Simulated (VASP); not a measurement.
# WS2 in VASP: single point with PBEsol+D4

Aim: the single point of WS2 with PBEsol+D4.

All numbers are computed with VASP 6.6.1; they aren't measurements. Logs are shortened: lines on timing, memory, paths and dates and some standing lists are left out, and cuts for length are marked.

## (1) The cell of the first run

The cell holds a sheet with vacuum, 3 atoms: a = 3.131 Å, b = 3.131 Å, c = 30.080 Å, α = 90.00°, β = 90.00°, γ = 120.00°.

## (2) Single point, PBEsol+D4

File INCAR:

```
SYSTEM = WS2
  ALGO = Normal
  DIPOL = 0.5 0.5 0.285
  EDIFF = 1E-6
  ENCUT = 400
  GGA = PS
  GGA_COMPAT = .False.
  IDIPOL = 3
  ISIF = 2
  ISMEAR = 0
  IVDW = 13
  LASPH = .True.
  LCHARG = .True.
  LDIPOL = .True.
  LELF = .True.
  LREAL = .False.
  LVACPOTAV = .True.
  LVHAR = .True.
  LWAVE = .False.
  NBANDS = 20
  NELM = 120
  NELMDL = -8
  PREC = Accurate
  SIGMA = 0.03
```

File KPOINTS:

```
k-points
0
Gamma
  12 12 1
  0 0 0
```

File POSCAR:

```
WS2
1.0
    3.1307378682      0.0000000000      0.0000000000
   -1.5653689341      2.7112985264      0.0000000000
    0.0000000000      0.0000000000     30.0800000023
S W
2 1
Direct
    0.6666666667      0.3333333333      0.2326980124
    0.6666666667      0.3333333333      0.3371158174
    0.3333333333      0.6666666667      0.2849069149
```

Potentials or basis: VASP PAW PBE potentials, release 64 (S, W_sv).

The run is started by

```sh
> cat potpaw_PBE.64/S/POTCAR potpaw_PBE.64/W_sv/POTCAR > POTCAR
> mpirun -np 1 vasp_std > vasp.out
```

OUTCAR:

```text
SYSTEM = WS2
   EDIFF = 1E-6
   ENCUT = 400
   GGA = PS
   ISIF = 2
   ISMEAR = 0
   IVDW = 13
   LASPH = .True.
   LREAL = .False.
   NELM = 120
   NELMDL = -8
   PREC = Accurate

 ion  position               nearest neighbor table
   1  0.667  0.333  0.233-   3 2.39   3 2.39   3 2.39
   2  0.667  0.333  0.337-   3 2.39   3 2.39   3 2.39
   3  0.333  0.667  0.285-   1 2.39   2 2.39   1 2.39   2 2.39   1 2.39   2 2.39

  LATTYP: Found a hexagonal cell.
 ALAT       =     3.1307378682
 C/A-ratio  =     9.6079586566

  Lattice vectors:

 A1 = (   3.1307378682,   0.0000000000,   0.0000000000)
 A2 = (  -1.5653689341,   2.7112985264,   0.0000000000)
 A3 = (   0.0000000000,   0.0000000000,  30.0800000023)

Analysis of symmetry for initial positions (statically):
=====================================================================
 Subroutine PRICEL returns:
 Original cell was already a primitive cell.

 Routine SETGRP: Setting up the symmetry group for a
 hexagonal supercell.

 Subroutine GETGRP returns: Found 12 space group operations
 (whereof  6 operations were pure point group operations)
 out of a pool of 24 trial point group operations.

The static configuration has the point symmetry C_3v.
 The point group associated with its full space group is D_3h.

Analysis of symmetry for dynamics (positions and initial velocities):
=====================================================================
 Subroutine PRICEL returns:
 Original cell was already a primitive cell.

 Routine SETGRP: Setting up the symmetry group for a
 hexagonal supercell.

 Subroutine GETGRP returns: Found 12 space group operations
 (whereof  6 operations were pure point group operations)
 out of a pool of 24 trial point group operations.

The dynamic configuration has the point symmetry C_3v.
 The point group associated with its full space group is D_3h.

 Subroutine INISYM returns: Found 12 space group operations
 (whereof  6 operations are pure point group operations),
 and found     1 'primitive' translations

----------------------------------------------------------------------------------------

                                     Primitive cell

  volume of cell :     255.3300

  direct lattice vectors                    reciprocal lattice vectors
     3.130737868  0.000000000  0.000000000     0.319413519  0.184413481  0.000000000
    -1.565368934  2.711298526  0.000000000     0.000000000  0.368826963  0.000000000
     0.000000000  0.000000000 30.080000002     0.000000000  0.000000000  0.033244681

  length of vectors
     3.130737868  3.130737868 30.080000002     0.368826963  0.368826963  0.033244681

  position of ions in fractional coordinates (direct lattice)
     0.666666667  0.333333333  0.232698012
     0.666666667  0.333333333  0.337115817
     0.333333333  0.666666667  0.284906915

  ion indices of the primitive-cell ions
   primitive index   ion index
                 1           1
                 2           2
                 3           3

----------------------------------------------------------------------------------------

 KPOINTS: k-points

Automatic generation of k-mesh.
 Grid dimensions read from file:
 generate k-points for:   12   12    1

 Generating k-lattice:

  Cartesian coordinates                     Fractional coordinates (reciprocal lattice)
     0.026617793  0.015367790  0.000000000     0.083333333  0.000000000  0.000000000
     0.000000000  0.030735580  0.000000000     0.000000000  0.083333333  0.000000000
     0.000000000  0.000000000  0.033244681     0.000000000  0.000000000  1.000000000

  Length of vectors
     0.030735580  0.030735580  0.033244681

  Shift w.r.t. Gamma in fractional coordinates (k-lattice)
     0.000000000  0.000000000  0.000000000

 Subroutine IBZKPT returns following result:
 ===========================================

 Found     19 irreducible k-points:

 Following reciprocal coordinates:
            Coordinates               Weight
  0.000000  0.000000  0.000000      1.000000
  0.083333  0.000000  0.000000      6.000000
  0.166667  0.000000  0.000000      6.000000
  0.250000 -0.000000  0.000000      6.000000
  0.333333  0.000000  0.000000      6.000000
  0.416667  0.000000  0.000000      6.000000
[... 11 lines left out ...]
  0.333333  0.250000  0.000000     12.000000
  0.333333  0.333333  0.000000      2.000000
   k-points           NKPTS =     19   k-points in BZ     NKDIM =     19   number of bands    NBANDS=     20
   number of dos      NEDOS =    301   number of ions     NIONS =      3
   total plane-waves  NPLWV =  78400
   dimension x,y,z NGX =    20 NGY =   20 NGZ =  196
   dimension x,y,z NGXF=    40 NGYF=   40 NGZF=  392
   ions per type =               2   1
   NGX,Y,Z   is equivalent  to a cutoff of  10.62, 10.62, 10.83 a.u.
   NGXF,Y,Z  is equivalent  to a cutoff of  21.24, 21.24, 21.67 a.u.
 SYSTEM =  WS2
   PREC   = accura    normal or accurate (medium, high low for compatibility)
   ISTART =      0    job   : 0-new  1-cont  2-samecut
   ICHARG =      2    charge: 1-file 2-atom 10-const
   ISPIN  =      1    spin polarized calculation?
   LNONCOLLINEAR =      F non collinear calculations
   LSORBIT =      F    spin-orbit coupling
   LASPH  =      T    aspherical Exc in radial PAW
   ENCUT  =  400.0 eV  29.40 Ry    5.42 a.u.   5.11  5.11 49.05*2*pi/ulx,y,z
   NELM   =    120;   NELMIN=  2; NELMDL= -8     # of ELM steps
   EDIFF  = 0.1E-05   stopping-criterion for ELM
   LREAL  =      F    real-space projection
   EDIFFG = 0.1E-04   stopping-criterion for IOM
   NSW    =      0    number of steps for IOM
   IBRION =     -1    ionic relax: 0-MD 1-quasi-New 2-CG
   NFREE  =      0    steps in history (QN), initial steepest desc. (CG)
   ISIF   =      2    stress and relaxation
   ISYM   =      2    0-nonsym 1-usesym 2-fastsym
   POTIM  = 0.5000    time-step for ionic-motion
   TEBEG  =    0.0;   TEEND  =   0.0 temperature during run
   PSTRESS=    0.0 pullay stress
   NELECT =      26.0000    total number of electrons
   NUPDOWN=      -1.0000    fix difference up-down
   EMIN   =  10.00;   EMAX   =-10.00  energy-range for DOS
   EFERMI =   0.00;   METHOD = LEGACY
   ISMEAR =     0;   SIGMA  =   0.03  broadening in eV -4-tet -1-fermi 0-gaus
   EFERMI_NEDOS =   21; number of points for ismear=-14 and -15
   IALGO  =     38    algorithm
   IMIX   =      4    mixing-type and parameters
     AMIX     =   0.40;   BMIX     =  1.00
     AMIX_MAG =   1.60;   BMIX_MAG =  1.00
  volume/ion in A,a.u.               =      85.11       574.35
  Fermi-wavevector in a.u.,A,eV,Ry     =   0.764479  1.444655  7.951619  0.584427
  Thomas-Fermi vector in A             =   1.864389
   LORBIT       =      0    0 simple, 1 ext, 2 COOP (PROOUT), +10 PAW based schemes
   GGA     = PS    functional components
   LHFCALC =     F    Hartree Fock is set to
   AEXX    =    0.0000 exact exchange contribution
   IVDW    =    13    specifies the selected vdW correction
   LEPSILON=     F    determine dielectric tensor
   LRPA    =     F    only Hartree local field effects (RPA)
 non-spin polarized calculation
 Gauss-broadening in eV      SIGMA  =   0.03
  energy-cutoff  :      400.00
  volume of cell :      255.33
 maximum number of plane-waves:      4669
   NGX = 11   NGY = 11   NGZ = 99

 dipolmoment           0.000000      0.000000     -0.000027 electrons x Angstroem

 number of electron      26.0000004 magnetization

 dipolmoment           0.000000      0.000000      0.000005 electrons x Angstroem

 Free energy of the ion-electron system (eV)
  ---------------------------------------------------
  ext. energy  EPLUGINS =         0.00000000
  ---------------------------------------------------
  free energy    TOTEN  =       -25.24462698 eV

  energy without entropy =      -25.24462698  energy(sigma->0) =      -25.24462698

 E-fermi :  -2.9115     XC(G=0):  -2.6307

 val. band max:       -3.0970735829   @ k =   0.3333   0.3333   0.0000
 cond. band min:      -1.0950801607   @ k =   0.1667   0.1667   0.0000
 fundamental gap:      2.0019934222
 Fermi energy:        -2.9114843751

 k-point     1 :       0.0000    0.0000    0.0000
  band No.  band energies     occupation
      1     -76.9842      2.00000
      2     -41.2751      2.00000
      3     -41.0624      2.00000
      4     -41.0624      2.00000
      5     -18.0436      2.00000
      6     -16.3487      2.00000
[... 12 lines left out ...]
     19       2.2890      0.00000
     20       2.5665      0.00000

 k-point     2 :       0.0833    0.0000    0.0000
  band No.  band energies     occupation
      1     -76.9827      2.00000
      2     -41.2701      2.00000
      3     -41.0899      2.00000
      4     -41.0687      2.00000
      5     -17.9202      2.00000
      6     -16.3027      2.00000
[... 12 lines left out ...]
     19       2.4319      0.00000
     20       2.7778      0.00000

 k-point     3 :       0.1667    0.0000    0.0000
  band No.  band energies     occupation
      1     -76.9788      2.00000
      2     -41.2565      2.00000
      3     -41.1645      2.00000
      4     -41.0860      2.00000
      5     -17.5681      2.00000
      6     -16.1719      2.00000
[... 12 lines left out ...]
     19       2.8480      0.00000
     20       3.2213      0.00000

 k-point     4 :       0.2500   -0.0000    0.0000
  band No.  band energies     occupation
      1     -76.9734      2.00000
      2     -41.2649      2.00000
      3     -41.2378      2.00000
      4     -41.1096      2.00000
      5     -17.0430      2.00000
      6     -15.9789      2.00000
[... 314 lines left out ...]
 k-point    18 :       0.3333    0.2500    0.0000
  band No.  band energies     occupation
      1     -76.9608      2.00000
      2     -41.3922      2.00000
      3     -41.2727      2.00000
      4     -41.1933      2.00000
      5     -15.4686      2.00000
      6     -15.3815      2.00000
[... 12 lines left out ...]
     19       4.7645      0.00000
     20       6.1023      0.00000

 k-point    19 :       0.3333    0.3333    0.0000
  band No.  band energies     occupation
      1     -76.9600      2.00000
      2     -41.3603      2.00000
      3     -41.3214      2.00000
      4     -41.1908      2.00000
      5     -15.3638      2.00000
      6     -15.3331      2.00000
[... 12 lines left out ...]
     19       4.1461      0.00000
     20       6.2826      0.00000

------------------------ aborting loop because EDIFF is reached ----------------------------------------

  DFT-D4 for vdW energy calculation

  Edisp (eV):   -0.52481

  FORCE on cell =-STRESS in cart. coord.  units (eV):
  Direction    XX          YY          ZZ          XY          YZ          ZX
  --------------------------------------------------------------------------------------
  -------------------------------------------------------------------------------------
  Total       0.03401     0.03401     0.03553     0.00000     0.00000    -0.00000
  in kB       0.21344     0.21344     0.22296     0.00000     0.00000    -0.00000
  external pressure =        0.22 kB  Pullay stress =        0.00 kB

 VOLUME and BASIS-vectors are now :
 -----------------------------------------------------------------------------
  energy-cutoff  :      400.00
  volume of cell :      255.33
      direct lattice vectors                 reciprocal lattice vectors
     3.130737868  0.000000000  0.000000000     0.319413519  0.184413481  0.000000000
    -1.565368934  2.711298526  0.000000000     0.000000000  0.368826963  0.000000000
     0.000000000  0.000000000 30.080000002     0.000000000  0.000000000  0.033244681

 POSITION                                       TOTAL-FORCE (eV/Angst)
 -----------------------------------------------------------------------------------
      1.56537      0.90377      6.99956        -0.000000      0.000000     -0.016778
      1.56537      0.90377     10.14044        -0.000000      0.000000      0.016778
     -0.00000      1.80753      8.57000         0.000000      0.000000      0.000000
 -----------------------------------------------------------------------------------
    total drift:                                0.000001     -0.000000      0.000237

  FREE ENERGIE OF THE ION-ELECTRON SYSTEM (eV)
  ---------------------------------------------------
  free  energy   TOTEN  =       -25.7694355835 eV

  energy  without entropy=      -25.7694355835  energy(sigma->0) =      -25.76943558

 vacuum level on the upper side and lower side of the slab         2.590         2.590
```

Wall time 2.9 min (1 thread of Intel Xeon 8481C, shared host); peak memory 0.28 GiB.

Results:

```
Free energy                : -25.7694 eV
Largest force              : 0.017 eV/Å
Band gap on the k mesh     : 2.00 eV (least direct gap 2.01 eV)
Dispersion energy per atom : -0.175 eV
```

Forces on the atoms (eV/Å):
```
S    0.000  0.000 -0.017
S    0.000  0.000  0.017
W    0.000  0.000  0.000
```

Caveat: the PAW data sets were made with another functional, which shifts forces and pressure a little; spin-orbit coupling is left out, which moves the levels of the heavy elements.
